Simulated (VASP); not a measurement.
## La2SnO: single point with PBE

Crystal: La2SnO.

```
La Sn O
1.0
     3.78594    0.00000    0.00000
    -1.89297    3.27872    0.00000
     0.00000    0.00000   11.09474
La Sn O
2 1 1
Direct
  0.00000 0.00000 0.30960
  0.00000 0.00000 0.69040
  0.00000 0.00000 0.00000
  0.00000 0.00000 0.50000
```

The cell was generated, and may not be a known phase.

| Item | Value |
| --- | --- |
| Program | VASP 6.6.1 |
| Task | single point |
| Functional | PBE |
| Potentials or basis | VASP PAW PBE potentials, release 64 (La, Sn_d, O) |
| Cutoff | 600 eV |
| k mesh | 4 × 4 × 2 |
| Occupations | gaussian, width 0.15 eV |
| Spin | no spin polarisation |

```json
{
 "Pressure": "-0.3 GPa",
 "Largest force": "0.023 eV/Å",
 "Band gap on the k mesh": "0.17 eV (least direct gap 0.30 eV)"
}
```

Forces in eV/Å, atoms in the order of the input:
```
La   0.000  0.000 -0.023
La   0.000  0.000  0.023
Sn   0.000  0.000  0.000
O    0.000  0.000  0.000
```

Stress tensor (GPa, compression positive):
```
-0.22  0.00  0.00
 0.00 -0.22  0.00
 0.00  0.00 -0.52
```

Levels at points of the mesh, in eV from the valence-band top:
```
           k point  band 18  band 19  band 20  band 21  band 22  band 23  band 24  band 25
(0.00, 0.00, 0.00)    -3.41    -2.27    -2.02    -0.41     1.54     1.54     1.56     1.67
(0.50, 0.00, 0.00)    -3.61    -2.17    -1.06    -0.95     0.34     0.48     1.74     1.81
(0.00, 0.00, 0.50)    -3.41    -2.48    -1.54    -1.20     1.54     1.55     1.56     1.67
(0.50, 0.00, 0.50)    -3.61    -2.24    -1.12    -0.85     0.17     0.87     1.32     1.82
```

It took 95 s on 1 thread of Intel Xeon 8481C, on a shared host, peak memory 0.29 GiB.

Caveat: the k points lie up to 0.48 Å⁻¹ apart; spin-orbit coupling is left out, which moves the levels of the heavy elements. A k mesh can miss the band edges.
